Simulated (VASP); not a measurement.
A run of VASP 6.6.1 is set up as follows.

POSCAR

```
MgC2S2N2
1.0
    0.0000000000      3.8592080000      0.0000000000
    5.4887710000     -1.9296040000      0.0000000000
    1.7459910000      0.0000000000     -6.1448190000
Mg C N S
1 2 2 2
Direct
    0.0000000000      0.0000000000      0.0000000000
    0.7644300000      0.5288600000      0.7813800000
    0.2355700000      0.4711400000      0.2186200000
    0.8619500000      0.7239000000      0.8270600000
    0.1380500000      0.2761000000      0.1729400000
    0.6185200000      0.2370400000      0.7319400000
    0.3814800000      0.7629600000      0.2680600000
```

File INCAR.step1:

```
SYSTEM = MgC2S2N2
PREC = Accurate ; ENCUT = 520
EDIFF = 1E-5 ; ISMEAR = -1
SIGMA = 0.0965 ; LREAL = .FALSE.
LASPH = .TRUE. ; NELM = 120
ALGO = Normal ; ISIF = 2
LWAVE = .TRUE. ; GGA = PE
NBANDS = 25 ; GGA_COMPAT = .FALSE.
```

INCAR.step2

```
SYSTEM = MgC2S2N2
PREC = Accurate ; ENCUT = 520
EDIFF = 1E-6 ; ISMEAR = -1
SIGMA = 0.0965 ; LREAL = .FALSE.
LASPH = .TRUE. ; NELM = 120
ALGO = Normal ; ISIF = 2
LWAVE = .FALSE. ; LCHARG = .TRUE.
GGA = PE ; LHFCALC = .TRUE.
HFSCREEN = 0.2079 ; PRECFOCK = Normal
LELF = .TRUE. ; LVHAR = .TRUE.
ISTART = 1 ; NBANDS = 25
GGA_COMPAT = .FALSE.
```

Contents of KPOINTS:

```
regular mesh
0
G
  3 3 2
  0 0 0
```

Potentials or basis: VASP PAW PBE potentials, release 64 (Mg, C, N, S).

Launch:

```sh
$ cat potpaw_PBE.64/Mg/POTCAR potpaw_PBE.64/C/POTCAR potpaw_PBE.64/N/POTCAR potpaw_PBE.64/S/POTCAR > POTCAR
$ cp INCAR.step1 INCAR
$ mpirun -np 1 vasp_std > vasp.out
$ cp INCAR.step2 INCAR
$ mpirun -np 1 vasp_std > vasp.out
```

Estimate the pressure.

-5.6 GPa.

Estimate the band gap on the k mesh.

5.23 eV (least direct gap 5.46 eV).

Predict the largest force.

2.358 eV/Å.

Forces on the atoms (eV/Å):
```
Mg   0.000  0.000  0.000
C    0.337  0.000 -0.529
C   -0.337  0.000  0.529
N   -2.280  0.000  0.604
N    2.280  0.000 -0.604
S    2.100  0.000 -0.258
S   -2.100  0.000  0.258
```

Caveat: the k points lie up to 0.58 Å⁻¹ apart; the PAW data sets were made with another functional, which shifts forces and pressure a little. A k mesh can miss the band edges.

The HSE06 single point behind this (7 atoms in its input) took 11 min of wall time on one MPI rank of AMD EPYC 7R13 (Zen 3). The host was shared with other jobs.
